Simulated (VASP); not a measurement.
# ScGa3 (Pm-3m) in VASP: further runs, part 2 of 2

VASP 6.6.1. The steps go on from the part before.

**4. Single point, LDA**

Contents of INCAR:

```
SYSTEM = ScGa3
PREC = Accurate
ENCUT = 520
EDIFF = 1E-6
ISMEAR = -1
SIGMA = 0.15
LREAL = .FALSE.
LASPH = .TRUE.
NELM = 100
ALGO = Normal
ISIF = 2
LWAVE = .FALSE.
LCHARG = .FALSE.
GGA = CA
NBANDS = 33
```

Contents of KPOINTS:

```
Automatic mesh
0
G
  10 10 10
  0 0 0
```

Contents of POSCAR:

```
ScGa3
1.0
    3.9990820316      0.0000000000      0.0000000000
    0.0000000000      3.9990820316      0.0000000000
    0.0000000000      0.0000000000      3.9990820316
Sc Ga
1 3
Direct
    0.0000000000      0.0000000000      0.0000000000
    0.0000000000      0.5000000000      0.5000000000
    0.5000000000      0.0000000000      0.5000000000
    0.5000000000      0.5000000000      0.0000000000
```

Potentials or basis: VASP PAW LDA potentials, release 64 (Sc_sv, Ga_d).

Run with:

```sh
$ cat potpaw_LDA.64/Sc_sv/POTCAR potpaw_LDA.64/Ga_d/POTCAR > POTCAR
$ mpirun -np 1 vasp_std > vasp.out
```

OUTCAR:

```text
SYSTEM = ScGa3
   PREC = Accurate
   ENCUT = 520
   EDIFF = 1E-6
   ISMEAR = -1
   LREAL = .FALSE.
   LASPH = .TRUE.
   NELM = 100
   ISIF = 2
   GGA = CA

 ion  position               nearest neighbor table
   1  0.000  0.000  0.000-   2 2.83   3 2.83   4 2.83   2 2.83   3 2.83   2 2.83   4 2.83   2 2.83
                             3 2.83   4 2.83   3 2.83   4 2.83
   2  0.000  0.500  0.500-   1 2.83   3 2.83   4 2.83   1 2.83   4 2.83   1 2.83   3 2.83   1 2.83
                             3 2.83   4 2.83   4 2.83   3 2.83
   3  0.500  0.000  0.500-   1 2.83   2 2.83   4 2.83   1 2.83   4 2.83   2 2.83   4 2.83   4 2.83
                             1 2.83   2 2.83   1 2.83   2 2.83
   4  0.500  0.500  0.000-   1 2.83   2 2.83   3 2.83   2 2.83   3 2.83   1 2.83   3 2.83   3 2.83
                             1 2.83   2 2.83   2 2.83   1 2.83

  LATTYP: Found a simple cubic cell.
 ALAT       =     3.9990820316

  Lattice vectors:

 A1 = (   3.9990820316,   0.0000000000,   0.0000000000)
 A2 = (   0.0000000000,   3.9990820316,   0.0000000000)
 A3 = (   0.0000000000,   0.0000000000,   3.9990820316)

Analysis of symmetry for initial positions (statically):
=====================================================================
 Subroutine PRICEL returns:
 Original cell was already a primitive cell.

 Routine SETGRP: Setting up the symmetry group for a
 simple cubic supercell.

 Subroutine GETGRP returns: Found 48 space group operations
 (whereof 48 operations were pure point group operations)
 out of a pool of 48 trial point group operations.

The static configuration has the point symmetry O_h .

Analysis of symmetry for dynamics (positions and initial velocities):
=====================================================================
 Subroutine PRICEL returns:
 Original cell was already a primitive cell.

 Routine SETGRP: Setting up the symmetry group for a
 simple cubic supercell.

[... 120 lines left out ...]
   NUPDOWN=      -1.0000    fix difference up-down
   EMIN   =  10.00;   EMAX   =-10.00  energy-range for DOS
   EFERMI =   0.00;   METHOD = LEGACY
   ISMEAR =    -1;   SIGMA  =   0.15  broadening in eV -4-tet -1-fermi 0-gaus
   EFERMI_NEDOS =   21; number of points for ismear=-14 and -15
   IALGO  =     38    algorithm
   IMIX   =      4    mixing-type and parameters
     AMIX     =   0.40;   BMIX     =  1.00
     AMIX_MAG =   1.60;   BMIX_MAG =  1.00
  volume/ion in A,a.u.               =      15.99       107.90
  Fermi-wavevector in a.u.,A,eV,Ry     =   1.508127  2.849946 30.945722  2.274446
  Thomas-Fermi vector in A             =   2.618622
   LORBIT       =      0    0 simple, 1 ext, 2 COOP (PROOUT), +10 PAW based schemes
   GGA     = CA    functional components
   LHFCALC =     F    Hartree Fock is set to
   AEXX    =    0.0000 exact exchange contribution
   IVDW    =     0    specifies the selected vdW correction
   LEPSILON=     F    determine dielectric tensor
   LRPA    =     F    only Hartree local field effects (RPA)
 non-spin polarized calculation
  energy-cutoff  :      520.00
  volume of cell :       63.96
 maximum number of plane-waves:      1751
 NGX is ok and might be reduce to    30

 number of electron      49.9999991 magnetization

 Free energy of the ion-electron system (eV)
  ---------------------------------------------------
  ext. energy  EPLUGINS =         0.00000000
  ---------------------------------------------------
  free energy    TOTEN  =       -19.88312780 eV

  energy without entropy =      -19.77851314  energy(sigma->0) =      -19.83082047

 E-fermi :   6.9238     XC(G=0): -12.1779

 val. band max:        6.8904011071   @ k =   0.3000   0.3000   0.0000
 cond. band min:       6.9350294474   @ k =   0.5000   0.5000   0.1000
 fundamental gap:      0.0446283402
 Fermi energy:         6.9238029486

 k-point     1 :       0.0000    0.0000    0.0000
  band No.  band energies     occupation
      1     -41.6048      2.00000
      2     -20.6540      2.00000
      3     -20.6540      2.00000
      4     -20.6540      2.00000
      5      -8.4917      2.00000
      6      -8.4588      2.00000
[... 853 lines left out ...]
     32      12.0397      0.00000
     33      13.1115      0.00000

 [... further k-points ...]
[... 5 lines left out ...]
  --------------------------------------------------------------------------------------
  -------------------------------------------------------------------------------------
  Total        0.1462865      0.1462865      0.1462865      0.0000000     -0.0000000      0.0000000
  in kB        3.6646605      3.6646605      3.6646605      0.0000000     -0.0000000      0.0000000
  external PRESSURE =       3.6646605 kB  Pullay stress =       0.0000000 kB

 VOLUME and BASIS-vectors are now :
 -----------------------------------------------------------------------------
  energy-cutoff  :      520.00
  volume of cell :       63.96
      direct lattice vectors                 reciprocal lattice vectors
     3.999082032  0.000000000  0.000000000     0.250057386  0.000000000  0.000000000
     0.000000000  3.999082032  0.000000000     0.000000000  0.250057386  0.000000000
     0.000000000  0.000000000  3.999082032     0.000000000  0.000000000  0.250057386

 POSITION                                       TOTAL-FORCE (eV/Angst)
 -----------------------------------------------------------------------------------
      0.00000      0.00000      0.00000         0.000000      0.000000      0.000000
      0.00000      1.99954      1.99954         0.000000      0.000000      0.000000
      1.99954      0.00000      1.99954         0.000000      0.000000      0.000000
      1.99954      1.99954      0.00000         0.000000      0.000000      0.000000
 -----------------------------------------------------------------------------------
    total drift:                                0.000000      0.000000     -0.000000

  FREE ENERGIE OF THE ION-ELECTRON SYSTEM (eV)
  ---------------------------------------------------
  free  energy   TOTEN  =       -19.8831277967 eV

  energy  without entropy=      -19.7785131350  energy(sigma->0) =      -19.83082047
```

Run time: 70 s. Hardware: 1 thread of Intel Xeon Platinum 8488C (Sapphire Rapids), shared host; peak memory 0.22 GiB.

Results:

```
Free energy            : -19.8831 eV
Pressure               : 0.4 GPa
Band gap on the k mesh : zero (bands 25 and 26 overlap by 3.63 eV)
```

**5. Relaxation of cell and atoms, LDA**

Contents of INCAR:

```
ALGO = Normal
EDIFF = 1E-7
EDIFFG = -0.001
ENCUT = 600
IBRION = 2
ISIF = 3
ISMEAR = -1
LASPH = T
LCHARG = F
LREAL = F
LWAVE = F
NELM = 100
NSW = 80
PREC = Accurate
SIGMA = 0.15
```

Contents of KPOINTS:

```
k-points
0
Gamma
  10 10 10
```

Contents of POSCAR:

```
ScGa3
1.0
    3.9983072864      0.0000000000      0.0000000000
    0.0000000000      3.9983072864      0.0000000000
    0.0000000000      0.0000000000      3.9983072864
Sc Ga
1 3
Direct
    0.0000000000      0.0000000000      0.0000000000
    0.0000000000      0.5000000000      0.5000000000
    0.5000000000      0.0000000000      0.5000000000
    0.5000000000      0.5000000000      0.0000000000
```

Run with:

```sh
$ cat potpaw_LDA.64/Sc_sv/POTCAR potpaw_LDA.64/Ga_d/POTCAR > POTCAR
$ mpirun -np 1 vasp_std > vasp.out
```

Run time: 2.4 min. Hardware: 1 thread of Intel Xeon Platinum 8488C (Sapphire Rapids), shared host; peak memory 0.24 GiB.

It converged, with:

```
Free energy                           : -19.8830 eV
Relaxed volume                        : 16.04 Å³/atom
Relaxed cell                          : a = 4.003 Å, b = 4.003 Å, c = 4.003 Å, α = 90.00°, β = 90.00°, γ = 90.00°
Space group after relaxing (to 0.1 Å) : Pm-3m (No. 221)
Energy gained by relaxing             : 0.1 meV/atom
Ionic steps                           : 3
Pressure after relaxing               : 0.0 GPa
Band gap on the k mesh                : zero (bands 25 and 26 overlap by 3.63 eV)
```

Step by step:
```csv
step,energy change (eV),largest force (eV/Å),pressure (GPa),volume (Å³)
1,0.0000,0.0000,0.34,63.92
2,-0.0002,0.0000,-0.13,64.23
3,-0.0002,0.0000,0.01,64.15
```

Final structure:
```xyz
4
Lattice="4.0032 0.0000 0.0000 0.0000 4.0032 0.0000 0.0000 0.0000 4.0032" Properties=species:S:1:pos:R:3 pbc="T T T"
Sc    0.0000    0.0000    0.0000
Ga    0.0000    2.0016    2.0016
Ga    2.0016    0.0000    2.0016
Ga    2.0016    2.0016    0.0000
```

Levels at points of the mesh, in eV from the Fermi level:
| k point | band 23 | band 24 | band 25 | band 26 | band 27 | band 28 |
| --- | --- | --- | --- | --- | --- | --- |
| (0.00, 0.00, 0.00) | -2.11 | -2.11 | -2.11 | 1.78 | 1.78 | 1.78 |
| (0.50, 0.00, 0.00) | -1.85 | -1.37 | -1.12 | 1.54 | 1.54 | 1.89 |
| (0.50, 0.50, 0.00) | -4.61 | -0.56 | -0.56 | 1.39 | 2.02 | 2.34 |
| (0.50, 0.50, 0.50) | -4.87 | -3.21 | -3.21 | -3.21 | 2.61 | 2.62 |

**6. Overview**

| task | cell | cutoff (eV) | smearing | gap on the mesh (eV) | pressure (GPa) | relaxed volume (Å³/atom) |
| --- | --- | --- | --- | --- | --- | --- |
| single point | a = 3.998 Å, 4 atoms | 520 | gaussian 0.1 eV | none | 0.3 | - |
| relaxation of cell and atoms | relaxed from a = 4.095 Å, 4 atoms | 600 | gaussian 0.1 eV | none | 0.0 | 16.04 |
| single point | a = 3.999 Å, 4 atoms | 520 | fermi-dirac 0.15 eV | none | 0.4 | - |
| relaxation of cell and atoms | relaxed from a = 3.998 Å, 4 atoms | 600 | fermi-dirac 0.15 eV | none | 0.0 | 16.04 |

Alike in all rows: level LDA; potentials or basis VASP PAW LDA potentials, release 64 (Sc_sv, Ga_d); no spin polarisation; k mesh 10 × 10 × 10.

Absolute energies hang on the potentials; compare differences alone.

The gap in the log of VASP goes by the Fermi energy; the results here count the filled bands.